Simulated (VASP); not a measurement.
# Hf2N (F-43m) in VASP: further runs

Aim: see how the results for Hf2N move with the level of theory and the settings. Levels: PBE-based screened hybrid with 10 % exact exchange, PBE-based screened hybrid with 15 % exact exchange. Tasks: single point.

Everything below comes from runs of VASP 6.6.1. Logs are shortened: lines on timing, memory, paths and dates and some standing lists are left out, and cuts for length are marked.

## (1) The cell of the first run

It takes space group F-43m (No. 216, cubic). Conventional cell: a = 6.173 Å, b = 6.173 Å, c = 6.173 Å, α = 90.00°, β = 90.00°, γ = 90.00°. Hf (site symmetry -43m) has 4 Hf at 2.67 Å and 6 N at 3.09 Å within 3.5 Å. Hf (site symmetry -43m) has 4 Hf at 2.67 Å and 4 N at 2.67 Å within 3.5 Å. Within 3.5 Å of N (site symmetry -43m) lie 10 Hf at 2.67 to 3.09 Å.

## (2) Single point, PBE-based screened hybrid with 10 % exact exchange

The input, POSCAR:

```
Hf2N
1.0
    0.0000000000      3.0865200000      3.0865200000
    3.0865200000      0.0000000000      3.0865200000
    3.0865200000      3.0865200000      0.0000000000
Hf N
2 1
Direct
    0.2500000000      0.2500000000      0.2500000000
    0.0000000000      0.0000000000      0.0000000000
    0.7500000000      0.7500000000      0.7500000000
```

The input, INCAR.step1:

```
SYSTEM = Hf2N
  ALGO = Normal
  EDIFF = 1E-5
  ENCUT = 520
  GGA = PE
  ISIF = 2
  ISMEAR = -1
  LASPH = .TRUE.
  LCHARG = .FALSE.
  LREAL = .FALSE.
  LWAVE = .TRUE.
  NBANDS = 20
  NELM = 60
  PREC = Accurate
  SIGMA = 0.05
```

The input, INCAR.step2:

```
SYSTEM = Hf2N
  AEXX = 0.1
  ALGO = Normal
  EDIFF = 1E-7
  ENCUT = 520
  GGA = PE
  HFSCREEN = 0.2
  ISIF = 2
  ISMEAR = -1
  ISTART = 1
  LASPH = .TRUE.
  LCHARG = .FALSE.
  LHFCALC = .TRUE.
  LREAL = .FALSE.
  LWAVE = .FALSE.
  NBANDS = 20
  NELM = 60
  PREC = Accurate
  PRECFOCK = Normal
  SIGMA = 0.05
```

The input, KPOINTS:

```
k-points
0
G
  4 4 4
  0 0 0
```

Potentials or basis: VASP PAW PBE potentials, release 64 (Hf_pv, N).

Command:

```sh
cat potpaw_PBE.64/Hf_pv/POTCAR potpaw_PBE.64/N/POTCAR > POTCAR
cp INCAR.step1 INCAR
mpirun -np 1 vasp_std > vasp.out
cp INCAR.step2 INCAR
mpirun -np 1 vasp_std > vasp.out
```

OUTCAR:

```text
SYSTEM = Hf2N
   AEXX = 0.1
   EDIFF = 1E-7
   ENCUT = 520
   GGA = PE
   HFSCREEN = 0.2
   ISIF = 2
   ISMEAR = -1
   ISTART = 1
   LASPH = .TRUE.
   LHFCALC = .TRUE.
   LREAL = .FALSE.
   NELM = 60
   PREC = Accurate
   PRECFOCK = Normal

 ion  position               nearest neighbor table
   1  0.250  0.250  0.250-   2 2.67   2 2.67   2 2.67   2 2.67
   2  0.000  0.000  0.000-   3 2.67   3 2.67   3 2.67   1 2.67   3 2.67   1 2.67   1 2.67   1 2.67

   3  0.750  0.750  0.750-   2 2.67   2 2.67   2 2.67   2 2.67

  LATTYP: Found a face centered cubic cell.
 ALAT       =     6.1730400000

  Lattice vectors:

 A1 = (   0.0000000000,   3.0865200000,   3.0865200000)
 A2 = (   3.0865200000,   0.0000000000,   3.0865200000)
 A3 = (   3.0865200000,   3.0865200000,   0.0000000000)

Analysis of symmetry for initial positions (statically):
=====================================================================
 Subroutine PRICEL returns:
 Original cell was already a primitive cell.

 Routine SETGRP: Setting up the symmetry group for a
 face centered cubic supercell.

 Subroutine GETGRP returns: Found 24 space group operations
 (whereof 24 operations were pure point group operations)
 out of a pool of 48 trial point group operations.

The static configuration has the point symmetry T_d .

Analysis of symmetry for dynamics (positions and initial velocities):
=====================================================================
 Subroutine PRICEL returns:
 Original cell was already a primitive cell.

 Routine SETGRP: Setting up the symmetry group for a
 face centered cubic supercell.

 Subroutine GETGRP returns: Found 24 space group operations
 (whereof 24 operations were pure point group operations)
 out of a pool of 48 trial point group operations.

The dynamic configuration has the point symmetry T_d .

 Subroutine INISYM returns: Found 24 space group operations
 (whereof 24 operations are pure point group operations),
 and found     1 'primitive' translations

----------------------------------------------------------------------------------------

                                     Primitive cell

[... 75 lines left out ...]
   EDIFF  = 0.1E-06   stopping-criterion for ELM
   LREAL  =      F    real-space projection
   EDIFFG = 0.1E-05   stopping-criterion for IOM
   NSW    =      0    number of steps for IOM
   IBRION =     -1    ionic relax: 0-MD 1-quasi-New 2-CG
   NFREE  =      0    steps in history (QN), initial steepest desc. (CG)
   ISIF   =      2    stress and relaxation
   ISYM   =      3    0-nonsym 1-usesym 2-fastsym
   POTIM  = 0.5000    time-step for ionic-motion
   TEBEG  =    0.0;   TEEND  =   0.0 temperature during run
   PSTRESS=    0.0 pullay stress
   NELECT =      25.0000    total number of electrons
   NUPDOWN=      -1.0000    fix difference up-down
   EMIN   =  10.00;   EMAX   =-10.00  energy-range for DOS
   EFERMI =   0.00;   METHOD = LEGACY
   ISMEAR =    -1;   SIGMA  =   0.05  broadening in eV -4-tet -1-fermi 0-gaus
   EFERMI_NEDOS =   21; number of points for ismear=-14 and -15
   IALGO  =     38    algorithm
   IMIX   =      1    mixing-type and parameters
     AMIX     =   0.40;   BMIX     =  1.00
     AMIX_MAG =   1.60;   BMIX_MAG =  1.00
  volume/ion in A,a.u.               =      19.60       132.29
  Fermi-wavevector in a.u.,A,eV,Ry     =   1.230956  2.326169 20.616253  1.515252
  Thomas-Fermi vector in A             =   2.365784
   LORBIT       =      0    0 simple, 1 ext, 2 COOP (PROOUT), +10 PAW based schemes
   GGA     = PE    functional components
   LHFCALC =     T    Hartree Fock is set to
   PRECFOCK=normal    Normal, Fast or Accurate (Low or Medium for compatibility)
   ENCUT4O =  -1.0   cutoff for four orbital integrals eV
   NKREDX  =     1    reduce k-point grid by
   NKREDY  =     1    reduce k-point grid by
   NKREDZ  =     1    reduce k-point grid by
   AEXX    =    0.1000 exact exchange contribution
   HFSCREEN=    0.2000 screening length (either q_TF or 0.3 A-1)
   HFSCREENC=   0.2000 screening length for correlation (either q_TF or 0.3 A-1)
   ENCUTFOCK=  -1.0 apply spherical cutoff to Coloumb kernel
   IVDW    =     0    specifies the selected vdW correction
   LEPSILON=     F    determine dielectric tensor
   LRPA    =     F    only Hartree local field effects (RPA)
 non-spin polarized calculation
  energy-cutoff  :      520.00
  volume of cell :       58.81
 maximum number of plane-waves:      1604
  NGX = 28; NGY = 28; NGZ = 28

 number of electron      25.0000002 magnetization

 Free energy of the ion-electron system (eV)
  ---------------------------------------------------
  ext. energy  EPLUGINS =         0.00000000
  ---------------------------------------------------
  free energy    TOTEN  =       -23.30271370 eV

  energy without entropy =      -23.27040558  energy(sigma->0) =      -23.28655964

 E-fermi :   3.7779     XC(G=0):  -9.9041

 val. band max:        3.7389898723   @ k =  -0.2500   0.5000   0.2500
 cond. band min:       3.8044171815   @ k =  -0.2500   0.5000   0.2500
 fundamental gap:      0.0654273092
 Fermi energy:         3.7779205792

 k-point     1 :       0.0000    0.0000    0.0000
  band No.  band energies     occupation
      1     -28.4054      2.00000
      2     -28.4054      2.00000
      3     -28.4054      2.00000
      4     -27.4016      2.00000
      5     -27.4016      2.00000
      6     -27.4016      2.00000
[... 173 lines left out ...]
     19       8.9908      0.00000
     20       9.7376      0.00000

------------------------ aborting loop because EDIFF is reached ----------------------------------------

  FORCE on cell =-STRESS in cart. coord.  units (eV):
  Direction    XX          YY          ZZ          XY          YZ          ZX
  --------------------------------------------------------------------------------------
  -------------------------------------------------------------------------------------
  Total       -0.4083206     -0.4083206     -0.4083206     -0.0000000      0.0000000      0.0000000
  in kB      -11.1243497    -11.1243497    -11.1243497     -0.0000000      0.0000000      0.0000000
  external PRESSURE =     -11.1243497 kB  Pullay stress =       0.0000000 kB

 VOLUME and BASIS-vectors are now :
 -----------------------------------------------------------------------------
  energy-cutoff  :      520.00
  volume of cell :       58.81
      direct lattice vectors                 reciprocal lattice vectors
     0.000000000  3.086520000  3.086520000    -0.161994738  0.161994738  0.161994738
     3.086520000  0.000000000  3.086520000     0.161994738 -0.161994738  0.161994738
     3.086520000  3.086520000  0.000000000     0.161994738  0.161994738 -0.161994738

 POSITION                                       TOTAL-FORCE (eV/Angst)
 -----------------------------------------------------------------------------------
      1.54326      1.54326      1.54326         0.000000      0.000000      0.000000
      0.00000      0.00000      0.00000         0.000000      0.000000      0.000000
      4.62978      4.62978      4.62978        -0.000000     -0.000000     -0.000000
 -----------------------------------------------------------------------------------
    total drift:                                0.000003      0.000005      0.000001

  FREE ENERGIE OF THE ION-ELECTRON SYSTEM (eV)
  ---------------------------------------------------
  free  energy   TOTEN  =       -23.3027136976 eV

  energy  without entropy=      -23.2704055757  energy(sigma->0) =      -23.28655964
```

OSZICAR.step1:

```text
N       E                     dE             d eps       ncg     rms          rms(c)
DAV:   1     0.907905512434E+02    0.90791E+02   -0.13132E+04   320   0.114E+03
DAV:   2    -0.186239890291E+02   -0.10941E+03   -0.10635E+03   404   0.283E+02
DAV:   3    -0.239671292646E+02   -0.53431E+01   -0.52463E+01   428   0.437E+01
DAV:   4    -0.240359768484E+02   -0.68848E-01   -0.68582E-01   380   0.565E+00
DAV:   5    -0.240372746413E+02   -0.12978E-02   -0.12965E-02   396   0.599E-01    0.320E+01
DAV:   6    -0.238863182224E+02    0.15096E+00   -0.33303E+01   380   0.190E+01    0.314E+01
DAV:   7    -0.220179066686E+02    0.18684E+01   -0.87603E+00   404   0.883E+00    0.206E+01
DAV:   8    -0.220099050028E+02    0.80017E-02   -0.13249E+00   340   0.591E+00    0.442E+00
DAV:   9    -0.219653513942E+02    0.44554E-01   -0.10670E-01   348   0.173E+00    0.806E-01
DAV:  10    -0.219610534056E+02    0.42980E-02   -0.25068E-02   360   0.885E-01    0.766E-01
DAV:  11    -0.219607928145E+02    0.26059E-03   -0.14419E-03   368   0.292E-01    0.211E-01
DAV:  12    -0.219607650280E+02    0.27787E-04   -0.21049E-04   368   0.943E-02    0.634E-02
DAV:  13    -0.219607587198E+02    0.63082E-05   -0.45674E-05   356   0.542E-02
   1 F= -.21960759E+02 E0= -.21942265E+02  d E =-.369866E-01
```

It took 77 min on 1 thread of Intel Xeon 8259CL, shared host; peak memory 0.31 GiB.

What came out:

```yaml
Free_energy: -23.3027 eV
Pressure: -1.1 GPa
Band_gap_on_the_k_mesh: zero (an odd number of electrons rules out a gap without spin polarisation)
```

Caveat: the k points lie up to 0.44 Å⁻¹ apart, too coarse for converged energies and pressures of a metal; the PAW data sets were made with another functional, which shifts forces and pressure a little; spin-orbit coupling is left out, which moves the levels of the heavy elements.

## (3) Single point, PBE-based screened hybrid with 15 % exact exchange

POSCAR is that of step 2.

The input, INCAR.step1:

```
  PREC = Accurate
  ENCUT = 520
  EDIFF = 1E-5
  ISMEAR = -1
  SIGMA = 0.05
  LREAL = False
  LASPH = True
  NELM = 100
  ALGO = Normal
  ISIF = 2
  LWAVE = True
  LCHARG = False
  GGA = PE
  NBANDS = 20
```

The input, INCAR.step2:

```
  PREC = Accurate
  ENCUT = 520
  EDIFF = 1E-7
  ISMEAR = -1
  SIGMA = 0.05
  LREAL = False
  LASPH = True
  NELM = 100
  ALGO = Normal
  ISIF = 2
  LWAVE = False
  LCHARG = False
  GGA = PE
  LHFCALC = True
  AEXX = 0.15
  HFSCREEN = 0.2
  PRECFOCK = Normal
  ISTART = 1
  NBANDS = 20
```

The input, KPOINTS:

```
Automatic mesh
0
Gamma
  4 4 4
```

Potentials or basis: VASP PAW PBE potentials, release 64 (Hf_pv, N).

Command:

```sh
cat potpaw_PBE.64/Hf_pv/POTCAR potpaw_PBE.64/N/POTCAR > POTCAR
cp INCAR.step1 INCAR
mpirun -np 1 vasp_std > vasp.out
cp INCAR.step2 INCAR
mpirun -np 1 vasp_std > vasp.out
```

It took 1.5 h on 1 thread of Intel Xeon 8259CL, shared host; peak memory 0.31 GiB.

The run converged. Its results:

```
Free energy            : -23.9834 eV
Pressure               : -1.7 GPa
Band gap on the k mesh : zero (an odd number of electrons rules out a gap without spin polarisation)
```

Levels at points of the mesh, in eV from the Fermi level:
```csv
k point,band 10,band 11,band 12,band 13,band 14,band 15,band 16,band 17
"(0.00, 0.00, 0.00)",-3.28,-3.28,-0.97,-0.97,0.73,0.73,0.73,4.27
"(0.50, 0.00, 0.00)",-3.78,-0.30,-0.21,-0.21,1.39,1.78,2.11,2.11
"(0.50, 0.50, 0.00)",-2.93,-1.98,-1.40,0.43,0.43,1.06,2.10,2.38
```

Caveat: the k points lie up to 0.44 Å⁻¹ apart, too coarse for converged energies and pressures of a metal; the PAW data sets were made with another functional, which shifts forces and pressure a little; spin-orbit coupling is left out, which moves the levels of the heavy elements.

The gap in the log of VASP goes by the Fermi energy; the results here count the filled bands.